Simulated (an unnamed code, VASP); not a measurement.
MoRu2 in VASP and in the unnamed code

```
CELL_PARAMETERS angstrom
2.74660 0.00000 0.00000
-1.37330 2.37862 0.00000
0.00000 0.00000 13.31646
ATOMIC_POSITIONS crystal
Mo 0.33333 0.66667 0.90705
Mo 0.66667 0.33333 0.09295
Ru 0.33333 0.66667 0.25830
Ru 0.33333 0.66667 0.57917
Ru 0.66667 0.33333 0.42083
Ru 0.66667 0.33333 0.74170
```

Alike in both runs: functional PBE; k mesh 18 × 18 × 4; occupations gaussian, width 0.1 eV; no spin polarisation.

The unnamed code relaxed the structure, and its values are those at the end. VASP's run is a single point on that final structure, the one shown.

|  | VASP | unnamed code |
| --- | --- | --- |
| version | VASP 6.6.1 | unnamed code |
| potentials or method | VASP PAW PBE potentials, release 64 (Mo_sv, Ru_pv) | scalar-relativistic, plane waves, PAW |
| plane-wave cutoff (eV) | 520 | 420 |
| valence electrons in the cell | 84 | 92 |

The unnamed code gave:

- gap on the k mesh at the Fermi level (eV): none
- pressure (GPa): 0.0
- rms of the force components (eV/Å): 0.000

Question: Estimate VASP's values.

Answer: gap on the k mesh at the Fermi level (eV): none; pressure (GPa): 0.2; rms of the force components (eV/Å): 0.005.

A gap of «none» marks a metal or a gap that the smearing closes. With one functional, cell and mesh, what is left measures potentials, basis and numerics. VASP's potentials hold 84 valence electrons a cell and the unnamed code's 92, so a difference there can come from the potentials and not from the codes.

Cost of the runs:

|  | VASP | unnamed code |
| --- | --- | --- |
| wall time | not given | 132 s |
| run on | 1 core | 1 thread |
| processor | virtual AMD Turin | AMD EPYC 7R13 (Zen 3) |
| launch command | `mpirun -np 1 vasp_std > vasp.out` | `dft run input.yaml --threads 1 --pin off --max-ram 2560MiB --backend cpu --events-out ev --progress --plain --runs-dir out` |

Each run was timed once on a host shared with other jobs, which can slow it. The unnamed code's time covers its whole relaxation, of 6 steps. The unnamed code was a development build. These times show the scale of the cost.
